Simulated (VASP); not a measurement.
Input of a VASP 6.6.1 run:

The input INCAR:

```
SYSTEM = MoS2
ALGO = Normal
EDIFF = 1E-6
ENCUT = 520
GGA = PE
ISIF = 2
ISMEAR = -1
LASPH = .True.
LCHARG = .True.
LELF = .True.
LREAL = .False.
LVHAR = .True.
LWAVE = .False.
NBANDS = 20
NELM = 100
PREC = Accurate
SIGMA = 0.05
```

The input KPOINTS:

```
k-points
0
Gamma
  13 13 13
  0 0 0
```

File POSCAR:

```
MoS2
1.0
    1.5867545494      0.9161131662      6.1436734385
   -1.5867545494      0.9161131662      6.1436734385
    0.0000000000     -1.8322263324      6.1436734385
Mo S
1 2
Direct
    0.0000000000      0.0000000000      0.0000000000
    0.7484000000      0.7484000000      0.7484000000
    0.5849000000      0.5849000000      0.5849000000
```

Potentials or basis: VASP PAW PBE potentials, release 64 (Mo_sv, S).

Command:

```bash
$ cat potpaw_PBE.64/Mo_sv/POTCAR potpaw_PBE.64/S/POTCAR > POTCAR
$ mpirun -np 1 vasp_std > vasp.out
```

Q: Estimate the pressure.

A: 7.4 GPa.

Q: Estimate the band gap on the k mesh.

A: 0.76 eV (least direct gap 1.79 eV).

Q: Estimate the largest force.

A: 1.089 eV/Å.

Forces in eV/Å, atoms in the order of the input:
```
Mo   0.000  0.000 -0.003
S    0.000  0.000  1.089
S    0.000  0.000 -1.086
```

Caveat: the stress differs along the axes, from 5 to 12 GPa; forces of over 1 eV/Å act on the atoms, so gaps and moduli don't describe the material at rest. A k mesh can miss the band edges.

Time and hardware: the PBE single point behind this (3 atoms in its input) took 7.3 min of wall time on one MPI rank of AMD EPYC 9R45 (Zen 5). The host was shared, so the time is rough.
